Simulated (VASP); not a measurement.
Here is a VASP 6.6.1 calculation.

The input POSCAR:

```
GaAs
1.0
   -0.1050533147      2.8413551846      2.8413551846
    2.8413551846     -0.1050533147      2.8413551846
    2.8413551846      2.8413551846     -0.1050533147
Ga As
1 1
Direct
   -0.0021806234     -0.0021806234     -0.0021806234
    0.2521806234      0.2521806234      0.2521806234
```

The input INCAR.step1:

```
SYSTEM = GaAs
ALGO = Normal
EDIFF = 1E-4
ENCUT = 520
GGA = PE
ISMEAR = -1
LASPH = .True.
LCHARG = .False.
LREAL = .False.
LWAVE = .True.
NBANDS = 16
NELM = 100
PREC = Accurate
SIGMA = 0.02
```

Contents of INCAR.step2:

```
SYSTEM = GaAs
ALGO = Normal
EDIFF = 1E-7
ENCUT = 520
ISIF = 2
ISMEAR = -1
ISTART = 1
LASPH = .True.
LCHARG = .False.
LMIXTAU = .True.
LREAL = .False.
LWAVE = .False.
METAGGA = R2SCAN
NBANDS = 16
NELM = 100
PREC = Accurate
SIGMA = 0.02
```

Contents of KPOINTS:

```
k-points
0
Gamma
  8 8 8
  0 0 0
```

Potentials or basis: VASP PAW PBE potentials, release 64 (Ga_d, As).

Run with:

```sh
$ cat potpaw_PBE.64/Ga_d/POTCAR potpaw_PBE.64/As/POTCAR > POTCAR
$ cp INCAR.step1 INCAR
$ mpirun -np 1 vasp_std > vasp.out
$ cp INCAR.step2 INCAR
$ mpirun -np 1 vasp_std > vasp.out
```

Question: Predict the largest force.

Answer: 0.008 eV/Å.

Question: Estimate the band gap on the k mesh.

Answer: 0.35 eV.

Question: Predict the pressure.

Answer: -3.7 GPa.

Forces in eV/Å, atoms in the order of the input:
```
Ga  -0.005 -0.005 -0.005
As   0.005  0.005  0.005
```

Caveat: the cell differs from its parent crystal (epitaxial 111 strain +4.0%); the cell stands under tension; semilocal functionals underestimate gaps, and a narrow one can read as zero; the PAW data sets were made with another functional, which shifts forces and pressure a little. A k mesh can miss the band edges.

Run time: the r2SCAN single point behind this (2 atoms in its input) took 2.4 min of wall time on one MPI rank of Intel Xeon Platinum 8375C (Ice Lake). The host was shared, so the time is rough.
